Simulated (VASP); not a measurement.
Mn3IrN, 5 atoms in the cell. The structure is cubic, space group Pm-3m (No. 221). Conventional cell: a = 3.730 Å, b = 3.730 Å, c = 3.730 Å, α = 90.00°, β = 90.00°, γ = 90.00°. Mn (site symmetry 4/mmm) has 2 N at 1.87 Å within 2.5 Å. Within 3.5 Å of Ir (site symmetry m-3m) lie 12 Mn at 2.64 Å and 8 N at 3.23 Å. Within 2.5 Å of N (site symmetry m-3m) lie 6 Mn at 1.87 Å. 

- Program: VASP 6.6.1
- Task: single point
- Functional: PBE
- Dispersion: D3(BJ)
- Potentials or basis: VASP PAW PBE potentials, release 64 (Mn_pv, Ir, N)
- Cutoff: 520 eV
- k mesh: 10 × 10 × 10
- Occupations: gaussian, width 0.1 eV
- Spin: collinear spin, ferromagnetic start
- Starting moments: [2.69, 2.69, 2.69, 0.28, 0.0] μB
- Dipole correction: no
- Further INCAR settings: ALGO = Normal; EDIFF = 1e-06; NBANDS = 38

Potentials or basis: VASP PAW PBE potentials, release 64 (Mn_pv, Ir, N).

Run with:

```console
$ cat potpaw_PBE.64/Mn_pv/POTCAR potpaw_PBE.64/Ir/POTCAR potpaw_PBE.64/N/POTCAR > POTCAR
$ mpirun -np 1 vasp_std > vasp.out
```

Hardware: 1 thread of Intel(R) Xeon(R) Platinum 8488C (Sapphire Rapids) (shared host).

Task: Estimate the wall time of this run.

Result: Wall time 3.2 min on 1 thread of Intel(R) Xeon(R) Platinum 8488C (Sapphire Rapids), on a shared host, peak memory 0.31 GiB. Counts: scf iterations 22, k points 56.
